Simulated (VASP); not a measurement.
Wanted: the native input for a VASP 6.6.1 run.

| Property | Result |
| --- | --- |
| Task | single point |
| Functional | PBE |
| Potentials or basis | VASP PAW PBE potentials, release 64 (Hf_pv, C) |
| Cutoff | 600 eV |
| k mesh | 16 × 16 × 16 |
| Occupations | gaussian, width 0.1 eV |
| Spin | no spin polarisation |
| Dipole correction | no |
| Further INCAR settings | ALGO = Normal; EDIFF = 1e-06; NBANDS = 14 |

The structure of HfC lies in POSCAR:

```
HfC
1.0
    0.0000000000      2.3256492556      2.3256492556
    2.3256492556      0.0000000000      2.3256492556
    2.3256492556      2.3256492556      0.0000000000
Hf C
1 1
Direct
    0.0000000000      0.0000000000      0.0000000000
    0.5000000000      0.5000000000      0.5000000000
```

These files were run (other wordings do the same):

INCAR

```
SYSTEM = HfC
PREC     = Accurate       ! precision mode
ENCUT    = 600            ! plane-wave cutoff, eV
EDIFF    = 1E-6           ! SCF threshold, eV
ISMEAR   = 0              ! smearing method
SIGMA    = 0.1            ! smearing width, eV
LREAL    = .False.        ! projectors in reciprocal space
LASPH    = .True.         ! aspherical terms in the spheres
NELM     = 120            ! most SCF steps
ALGO     = Normal         ! electronic algorithm
ISIF     = 2              ! what is computed and relaxed
LWAVE    = .False.        ! write WAVECAR
LCHARG   = .False.        ! write CHGCAR
GGA      = PE             ! functional
NBANDS   = 14             ! bands
GGA_COMPAT= .False.
```

KPOINTS

```
regular mesh
0
Gamma
  16 16 16
  0 0 0
```

Potentials or basis: VASP PAW PBE potentials, release 64 (Hf_pv, C).

Command:

```sh
$ cat potpaw_PBE.64/Hf_pv/POTCAR potpaw_PBE.64/C/POTCAR > POTCAR
$ mpirun -np 1 vasp_std > vasp.out
```

It gave:

```yaml
Pressure: -0.7 GPa
Band_gap_on_the_k_mesh: zero (bands 7 and 8 overlap by 1.42 eV)
```

Caveat: spin-orbit coupling is left out, which moves the levels of the heavy elements.

It took 62 s on 1 thread of Intel Xeon 8481C, on a shared host, peak memory 0.21 GiB.
